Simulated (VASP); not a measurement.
Input of a VASP 6.6.1 run:

The input INCAR:

```
PREC     = Accurate       # precision mode
ENCUT    = 520            # plane-wave cutoff, eV
EDIFF    = 1E-6           # SCF threshold, eV
ISMEAR   = 0              # smearing method
SIGMA    = 0.15           # smearing width, eV
LREAL    = F              # projectors in reciprocal space
LASPH    = T              # aspherical terms in the spheres
NELM     = 100            # most SCF steps
ALGO     = Fast           # electronic algorithm
ISIF     = 2              # what is computed and relaxed
LWAVE    = F              # write WAVECAR
LCHARG   = T              # write CHGCAR
GGA      = PS             # functional
LELF     = T              # ELF
LVHAR    = T            
NBANDS   = 12             # bands
```

File KPOINTS:

```
regular mesh
0
Gamma
  26 26 26
```

POSCAR

```
Cr
1.0
   -1.5664576830      1.5664576830      1.2218369927
    1.5664576830     -1.5664576830      1.2218369927
    1.5664576830      1.5664576830     -1.2218369927
Cr
1
Direct
    0.0000000000      0.0000000000      0.0000000000
```

Potentials or basis: VASP PAW PBE potentials, release 64 (Cr_pv).

Launch:

```console
$ cat potpaw_PBE.64/Cr_pv/POTCAR > POTCAR
$ mpirun -np 1 vasp_std > vasp.out
```

Question: Estimate the band gap on the k mesh.

Answer: Zero (band 6 reaches 12.74 eV, above the bottom of band 7 at 9.14 eV).

Question: Predict the pressure.

Answer: -10.7 GPa.

Stress tensor (GPa, compression positive):
```
-20.28   0.00   0.00
  0.00 -20.28   0.00
  0.00   0.00   8.60
```

Caveat: the PAW data sets were made with another functional, which shifts forces and pressure a little; the run has no spin polarisation. Spin polarisation is off, so any magnetic state and its effect on volume and gap are missing.

Timing: the PBEsol single point behind this took 1.9 min of wall time on one MPI rank of Intel Xeon Platinum 8488C (Sapphire Rapids). The host was shared with other jobs, which can slow a run.
